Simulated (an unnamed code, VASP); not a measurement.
# Ti in VASP and in the unnamed code

Contents of POSCAR:

```
Ti
1.0
    0.0000000000      2.0551516167      2.0037728263
    2.0551516167      0.0000000000      2.0037728263
    2.0551516167      2.0551516167      0.0000000000
Ti
1
Direct
    0.0000000000      0.0000000000      0.0000000000
```

The input INCAR.step1:

```
SYSTEM = Ti
PREC     = Accurate       ! precision mode
ENCUT    = 520            ! plane-wave cutoff, eV
ISMEAR   = 0              ! smearing method
SIGMA    = 0.15           ! smearing width, eV
LREAL    = .False.        ! projectors in reciprocal space
LASPH    = .True.         ! aspherical terms in the spheres
NELM     = 100            ! most SCF steps
NBANDS   = 12             ! bands
GGA      = PE             ! functional
ALGO     = Normal         ! electronic algorithm
EDIFF    = 1E-4           ! SCF threshold, eV
LWAVE    = .True.         ! write WAVECAR
LCHARG   = .False.        ! write CHGCAR
```

INCAR.step2

```
SYSTEM = Ti
PREC     = Accurate       ! precision mode
ENCUT    = 520            ! plane-wave cutoff, eV
EDIFF    = 1E-6           ! SCF threshold, eV
ISMEAR   = 0              ! smearing method
SIGMA    = 0.15           ! smearing width, eV
LREAL    = .False.        ! projectors in reciprocal space
LASPH    = .True.         ! aspherical terms in the spheres
NELM     = 100            ! most SCF steps
ALGO     = Normal         ! electronic algorithm
ISIF     = 2              ! what is computed and relaxed
LWAVE    = .False.        ! write WAVECAR
LCHARG   = .True.         ! write CHGCAR
METAGGA  = R2SCAN         ! meta-GGA
LMIXTAU  = .True.       
LELF     = .True.         ! ELF
LVHAR    = .True.       
NBANDS   = 12             ! bands
ISTART   = 1
```

File KPOINTS:

```
regular mesh
0
Gamma
  26 26 26
  0 0 0
```

Input for the unnamed code:

```yaml
crystal:
  lattice:
    - [0.0, 2.0551516167, 2.0037728263]
    - [2.0551516167, 0.0, 2.0037728263]
    - [2.0551516167, 2.0551516167, 0.0]
  atoms:
    - { symbol: Ti, position: [0.0, 0.0, 0.0] }
basis:
  ecutwfc: 500
kpoints:
  mp_grid: { grid: [26, 26, 26] }
hamiltonian:
  xc: r2scan
scf:
  occupations: { method: gaussian, width: 0.15 }
output:
  forces: true
  stress: true
  eigenvalues: true
  write_density: true
  write_potential: true
  elf: true
  volumetric_format: npy
```

Change from the starting cell: strain +0.000 along x and y, -0.025 along z, atoms carried along.

Alike in both runs: task single point; functional r2SCAN; k mesh 26 × 26 × 26; occupations gaussian, width 0.15 eV; no spin polarisation.

|  | VASP | unnamed code |
| --- | --- | --- |
| version | VASP 6.6.1 | unnamed code |
| potentials or method | VASP PAW PBE potentials, release 64 (Ti_sv) | scalar-relativistic, plane waves, PAW |
| plane-wave cutoff (eV) | 520 | 500 |
| valence electrons in the cell | 12 | 12 |

```csv
,VASP,unnamed code,unnamed code less VASP
gap on the k mesh at the Fermi level (eV),none,none,-
pressure (GPa),3.4,3.0,-0.42
"traceless stress, the component that is largest in VASP (GPa)",0.57,0.56,-0.006
```

VASP's potentials were made for PBE, not for r2SCAN. A gap of «none» marks a metal or a gap that the smearing closes. The functional is the same, so the differences come from potentials, cutoffs and numerics.

Time and hardware:

|  | VASP | unnamed code |
| --- | --- | --- |
| wall time | not given | 8.2 s |
| run on | 1 core | 2 threads |
| processor | Intel Xeon 6975P-C (Granite Rapids) | Intel Xeon 6975P-C (Granite Rapids) |
| launch command | `mpirun -np 1 vasp_std > vasp.out` | `dft run input.yaml --threads 2 --pin off --max-ram 5120MiB --backend cpu --events-out ev --progress --plain --runs-dir out` |

Each run was timed once on a host shared with other jobs, which can slow it. A run may also have computed things that aren't shown. The unnamed code was a development build.
